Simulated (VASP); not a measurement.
# K: single point with r2SCAN

Crystal: K.

```
K
1.0
     4.41442    0.00000    0.00000
    -0.00151    4.41905    0.00000
    -2.14573   -2.18730    8.01012
K
2
Direct
  0.36881 0.62096 0.75064
  0.63119 0.37904 0.24936
```

```yaml
Program: VASP 6.6.1
Task: single point
Functional: r2SCAN
Potentials_or_basis: VASP PAW PBE potentials, release 64 (K_sv)
Cutoff: 520 eV
k_mesh: 4 × 4 × 2
Occupations: gaussian, width 0.1 eV
Spin: no spin polarisation
```

| Quantity | Value |
| --- | --- |
| Pressure | 0.0 GPa |
| Largest force | 0.005 eV/Å |
| Band gap on the k mesh | zero (band 9 reaches 1.20 eV, above the bottom of band 10 at -1.69 eV) |

Forces in eV/Å, atoms in the order of the input:
```
K   -0.002  0.001 -0.004
K    0.002 -0.001  0.004
```

Stress tensor (GPa, compression positive):
```
 0.15 -0.11  0.13
-0.11  0.16  0.09
 0.13  0.09 -0.21
```

Levels at points of the mesh, in eV from the Fermi level:
```csv
k point,band 7,band 8,band 9,band 10,band 11,band 12
"(0.00, 0.00, 0.00)",-16.64,-16.64,-2.39,0.17,0.23,3.32
"(0.50, 0.00, 0.00)",-16.64,-16.64,-0.08,-0.07,0.94,1.15
"(0.00, 0.50, 0.00)",-16.64,-16.64,-0.08,-0.07,0.92,1.14
"(0.50, 0.50, 0.00)",-16.66,-16.66,1.21,1.22,2.06,2.06
"(0.00, 0.00, 0.50)",-16.64,-16.64,-1.69,-1.68,2.46,2.48
"(0.50, 0.00, 0.50)",-16.64,-16.64,-0.06,-0.05,0.90,1.11
"(0.00, 0.50, 0.50)",-16.64,-16.64,-0.07,-0.07,0.91,1.11
"(0.50, 0.50, 0.50)",-16.66,-16.66,1.20,1.22,2.05,2.07
```

Wall time 4.2 min on 1 thread of Intel(R) Xeon(R) Platinum 8488C (Sapphire Rapids) (shared host), peak memory 0.31 GiB.

Caveat: the k points lie up to 0.39 Å⁻¹ apart; the PAW data sets were made with another functional, which shifts forces and pressure a little.
